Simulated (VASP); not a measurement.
# GaN (P6_3mc) in VASP: relaxation of the atoms with PBE

Aim: the relaxation of the atoms of GaN with PBE.

All numbers are computed with VASP 6.6.1; they aren't measurements. Logs are shortened: lines on timing, memory, paths and dates and some standing lists are left out, and cuts for length are marked.

## 1. The cell of the first run

It takes space group P6_3mc (No. 186, hexagonal). Conventional cell: a = 3.180 Å, b = 3.180 Å, c = 5.166 Å, α = 90.00°, β = 90.00°, γ = 120.00°. Within 2.6 Å of Ga (site symmetry 3m) lie 4 N at 1.94 to 1.95 Å. N (site symmetry 3m) has 4 Ga at 1.94 to 1.95 Å within 2.6 Å.

## 2. Relaxation of the atoms, PBE

INCAR reads:

```
SYSTEM = GaN
PREC = Accurate ; ENCUT = 520
EDIFF = 1E-6 ; ISMEAR = -1
SIGMA = 0.02 ; LREAL = .FALSE.
LASPH = .TRUE. ; NELM = 60
ALGO = Normal ; ISIF = 2
LWAVE = .FALSE. ; LCHARG = .FALSE.
GGA = PE ; IBRION = 2
NSW = 80 ; EDIFFG = -0.02
```

KPOINTS reads:

```
Automatic mesh
0
G
  10 10 6
  0 0 0
```

POSCAR reads:

```
GaN
1.0
    3.1800000000      0.0000000000      0.0000000000
   -1.5900000000      2.7539607840      0.0000000000
    0.0000000000      0.0000000000      5.1660000000
Ga N
2 2
Direct
    0.3333333333      0.6666666667      0.0000000000
    0.6666666667      0.3333333333      0.5000000000
    0.3333333333      0.6666666667      0.3750000000
    0.6666666667      0.3333333333      0.8750000000
```

Potentials or basis: VASP PAW PBE potentials, release 64 (Ga_d, N).

Started as:

```
$ cat potpaw_PBE.64/Ga_d/POTCAR potpaw_PBE.64/N/POTCAR > POTCAR
$ mpirun -np 1 vasp_std > vasp.out
```

OUTCAR:

```text
SYSTEM = GaN
   PREC = Accurate
   ENCUT = 520
   EDIFF = 1E-6
   ISMEAR = -1
   LREAL = .FALSE.
   LASPH = .TRUE.
   NELM = 60
   ISIF = 2
   GGA = PE
   IBRION = 2
   NSW = 80
   EDIFFG = -0.02

 ion  position               nearest neighbor table
   1  0.333  0.667  0.000-   3 1.94   4 1.95   4 1.95   4 1.95
   2  0.667  0.333  0.500-   4 1.94   3 1.95   3 1.95   3 1.95
   3  0.333  0.667  0.375-   1 1.94   2 1.95   2 1.95   2 1.95
   4  0.667  0.333  0.875-   2 1.94   1 1.95   1 1.95   1 1.95

  LATTYP: Found a hexagonal cell.
 ALAT       =     3.1800000000
 C/A-ratio  =     1.6245283019

  Lattice vectors:

 A1 = (   3.1800000000,   0.0000000000,   0.0000000000)
 A2 = (  -1.5900000000,   2.7539607840,   0.0000000000)
 A3 = (   0.0000000000,   0.0000000000,   5.1660000000)

Analysis of symmetry for initial positions (statically):
=====================================================================
 Subroutine PRICEL returns:
 Original cell was already a primitive cell.

 Routine SETGRP: Setting up the symmetry group for a
 hexagonal supercell.

 Subroutine GETGRP returns: Found 12 space group operations
 (whereof  6 operations were pure point group operations)
 out of a pool of 24 trial point group operations.

The static configuration has the point symmetry C_3v.
 The point group associated with its full space group is C_6v.

Analysis of symmetry for dynamics (positions and initial velocities):
=====================================================================
 Subroutine PRICEL returns:
 Original cell was already a primitive cell.

 Routine SETGRP: Setting up the symmetry group for a
 hexagonal supercell.

 Subroutine GETGRP returns: Found 12 space group operations
 (whereof  6 operations were pure point group operations)
 out of a pool of 24 trial point group operations.

The dynamic configuration has the point symmetry C_3v.
 The point group associated with its full space group is C_6v.

 Subroutine INISYM returns: Found 12 space group operations
 (whereof  6 operations are pure point group operations),
 and found     1 'primitive' translations

----------------------------------------------------------------------------------------

                                     Primitive cell

  volume of cell :      45.2417

  direct lattice vectors                    reciprocal lattice vectors
     3.180000000  0.000000000  0.000000000     0.314465409  0.181556688  0.000000000
    -1.590000000  2.753960784  0.000000000     0.000000000  0.363113377  0.000000000
     0.000000000  0.000000000  5.166000000     0.000000000  0.000000000  0.193573364

  length of vectors
     3.180000000  3.180000000  5.166000000     0.363113377  0.363113377  0.193573364

  position of ions in fractional coordinates (direct lattice)
     0.333333333  0.666666667  0.000000000
     0.666666667  0.333333333  0.500000000
     0.333333333  0.666666667  0.375000000
     0.666666667  0.333333333  0.875000000

  ion indices of the primitive-cell ions
   primitive index   ion index
                 1           1
                 2           2
                 3           3
                 4           4

----------------------------------------------------------------------------------------

 KPOINTS: Automatic mesh

Automatic generation of k-mesh.
 Grid dimensions read from file:
 generate k-points for:   10   10    6

 Generating k-lattice:

  Cartesian coordinates                     Fractional coordinates (reciprocal lattice)
     0.031446541  0.018155669  0.000000000     0.100000000 -0.000000000  0.000000000
     0.000000000  0.036311338  0.000000000     0.000000000  0.100000000  0.000000000
     0.000000000  0.000000000  0.032262227     0.000000000  0.000000000  0.166666667

  Length of vectors
     0.036311338  0.036311338  0.032262227

  Shift w.r.t. Gamma in fractional coordinates (k-lattice)
     0.000000000  0.000000000  0.000000000

 Subroutine IBZKPT returns following result:
 ===========================================

 Found     56 irreducible k-points:

 Following reciprocal coordinates:
            Coordinates               Weight
  0.000000  0.000000  0.000000      1.000000
  0.100000  0.000000  0.000000      6.000000
  0.200000  0.000000  0.000000      6.000000
  0.300000  0.000000  0.000000      6.000000
  0.400000  0.000000  0.000000      6.000000
  0.500000  0.000000  0.000000      3.000000
[... 16 lines left out ...]
  0.300000  0.100000  0.166667     24.000000
  0.400000  0.100000  0.166667     24.000000
 [... further k-points ...]
   k-points           NKPTS =     56   k-points in BZ     NKDIM =     56   number of bands    NBANDS=     22
   number of dos      NEDOS =    301   number of ions     NIONS =      4
   total plane-waves  NPLWV =  23040
   dimension x,y,z NGX =    24 NGY =   24 NGZ =   40
   dimension x,y,z NGXF=    48 NGYF=   48 NGZF=   80
   ions per type =               2   2
   NGX,Y,Z   is equivalent  to a cutoff of  12.55, 12.55, 12.87 a.u.
   NGXF,Y,Z  is equivalent  to a cutoff of  25.09, 25.09, 25.74 a.u.
 SYSTEM =  GaN
   PREC   = accura    normal or accurate (medium, high low for compatibility)
   ISTART =      0    job   : 0-new  1-cont  2-samecut
   ICHARG =      2    charge: 1-file 2-atom 10-const
   ISPIN  =      1    spin polarized calculation?
   LNONCOLLINEAR =      F non collinear calculations
   LSORBIT =      F    spin-orbit coupling
   LASPH  =      T    aspherical Exc in radial PAW
   ENCUT  =  520.0 eV  38.22 Ry    6.18 a.u.   5.91  5.91  9.61*2*pi/ulx,y,z
   NELM   =     60;   NELMIN=  2; NELMDL= -5     # of ELM steps
   EDIFF  = 0.1E-05   stopping-criterion for ELM
   LREAL  =      F    real-space projection
   EDIFFG = -.2E-01   stopping-criterion for IOM
   NSW    =     80    number of steps for IOM
   IBRION =      2    ionic relax: 0-MD 1-quasi-New 2-CG
   NFREE  =      1    steps in history (QN), initial steepest desc. (CG)
   ISIF   =      2    stress and relaxation
   ISYM   =      2    0-nonsym 1-usesym 2-fastsym
   POTIM  = 0.5000    time-step for ionic-motion
   TEBEG  =    0.0;   TEEND  =   0.0 temperature during run
   PSTRESS=    0.0 pullay stress
   NELECT =      36.0000    total number of electrons
   NUPDOWN=      -1.0000    fix difference up-down
   EMIN   =  10.00;   EMAX   =-10.00  energy-range for DOS
   EFERMI =   0.00;   METHOD = LEGACY
   ISMEAR =    -1;   SIGMA  =   0.02  broadening in eV -4-tet -1-fermi 0-gaus
   EFERMI_NEDOS =   21; number of points for ismear=-14 and -15
   IALGO  =     38    algorithm
   IMIX   =      4    mixing-type and parameters
     AMIX     =   0.40;   BMIX     =  1.00
     AMIX_MAG =   1.60;   BMIX_MAG =  1.00
  volume/ion in A,a.u.               =      11.31        76.33
  Fermi-wavevector in a.u.,A,eV,Ry     =   1.517036  2.866782 31.312427  2.301398
  Thomas-Fermi vector in A             =   2.626345
   LORBIT       =      0    0 simple, 1 ext, 2 COOP (PROOUT), +10 PAW based schemes
   GGA     = PE    functional components
   LHFCALC =     F    Hartree Fock is set to
   AEXX    =    0.0000 exact exchange contribution
   IVDW    =     0    specifies the selected vdW correction
   LEPSILON=     F    determine dielectric tensor
   LRPA    =     F    only Hartree local field effects (RPA)
 conjugate gradient relaxation of ions
 non-spin polarized calculation
  energy-cutoff  :      520.00
  volume of cell :       45.24
 maximum number of plane-waves:      1240
 NGX is ok and might be reduce to    24

--------------------------------------- Ionic step        1  -------------------------------------------

 number of electron      36.0000002 magnetization

 Free energy of the ion-electron system (eV)
  ---------------------------------------------------
  ext. energy  EPLUGINS =         0.00000000
  ---------------------------------------------------
  free energy    TOTEN  =       -24.28505959 eV

  energy without entropy =      -24.28505959  energy(sigma->0) =      -24.28505959

------------------------ aborting loop because EDIFF is reached ----------------------------------------

  FORCE on cell =-STRESS in cart. coord.  units (eV):
  Direction    XX          YY          ZZ          XY          YZ          ZX
  --------------------------------------------------------------------------------------
  -------------------------------------------------------------------------------------
  Total        1.8610961      1.8610961      2.4744993      0.0000000      0.0000000     -0.0000000
  in kB       65.9082998     65.9082998     87.6311757      0.0000000      0.0000000     -0.0000000
  external PRESSURE =      73.1492584 kB  Pullay stress =       0.0000000 kB
[... 61 lines left out ...]
  energy  without entropy=      -24.2864608520  energy(sigma->0) =      -24.28646085

--------------------------------------- Ionic step        3  -------------------------------------------

 number of electron      36.0000002 magnetization

 Free energy of the ion-electron system (eV)
  ---------------------------------------------------
  ext. energy  EPLUGINS =         0.00000000
  ---------------------------------------------------
  free energy    TOTEN  =       -24.28651302 eV

  energy without entropy =      -24.28651302  energy(sigma->0) =      -24.28651302

 E-fermi :   5.8103     XC(G=0): -11.7220

 val. band max:        5.4213467815   @ k =   0.0000   0.0000   0.0000
 cond. band min:       7.4075401750   @ k =   0.0000   0.0000   0.0000
 fundamental gap:      1.9861933935
 Fermi energy:         5.8102661970

 k-point     1 :       0.0000    0.0000    0.0000
  band No.  band energies     occupation
      1     -10.6378      2.00000
      2      -9.6835      2.00000
      3      -8.0190      2.00000
      4      -8.0041      2.00000
      5      -8.0041      2.00000
      6      -7.9406      2.00000
[... 574 lines left out ...]
      6      -7.7936      2.00000
[... 14 lines left out ...]
     21      12.4895      0.00000
     22      13.6545      0.00000

 [... further k-points ...]
[... 5 lines left out ...]
  --------------------------------------------------------------------------------------
  -------------------------------------------------------------------------------------
  Total        1.9856578      1.9856578      2.2316703      0.0000000      0.0000000      0.0000000
  in kB       70.3194889     70.3194889     79.0317036      0.0000000      0.0000000      0.0000000
  external PRESSURE =      73.2235604 kB  Pullay stress =       0.0000000 kB
[... 19 lines left out ...]
  FREE ENERGIE OF THE ION-ELECTRON SYSTEM (eV)
  ---------------------------------------------------
  free  energy   TOTEN  =       -24.2865130193 eV

  energy  without entropy=      -24.2865130193  energy(sigma->0) =      -24.28651302

 reached required accuracy - stopping structural energy minimisation
```

It took 60 s on 1 thread of Intel Xeon (Emerald Rapids), shared host; peak memory 0.19 GiB.

Results:

- Free energy: -24.2865 eV
- Energy gained by relaxing: 0.4 meV/atom
- Ionic steps: 3
- Pressure after relaxing: 7.3 GPa
- Band gap on the k mesh: 1.99 eV

The path:
```
step  energy change (eV)  largest force (eV/Å)  pressure (GPa)
   1              0.0000                0.1347            7.31
   2             -0.0014                0.0256            7.31
   3             -0.0015                0.0010            7.32
```

Final structure:
```
CELL_PARAMETERS angstrom
3.18000 0.00000 0.00000
-1.59000 2.75396 0.00000
0.00000 0.00000 5.16600
ATOMIC_POSITIONS crystal
Ga 0.33333 0.66667 0.99895
Ga 0.66667 0.33333 0.49895
N 0.33333 0.66667 0.37605
N 0.66667 0.33333 0.87605
```
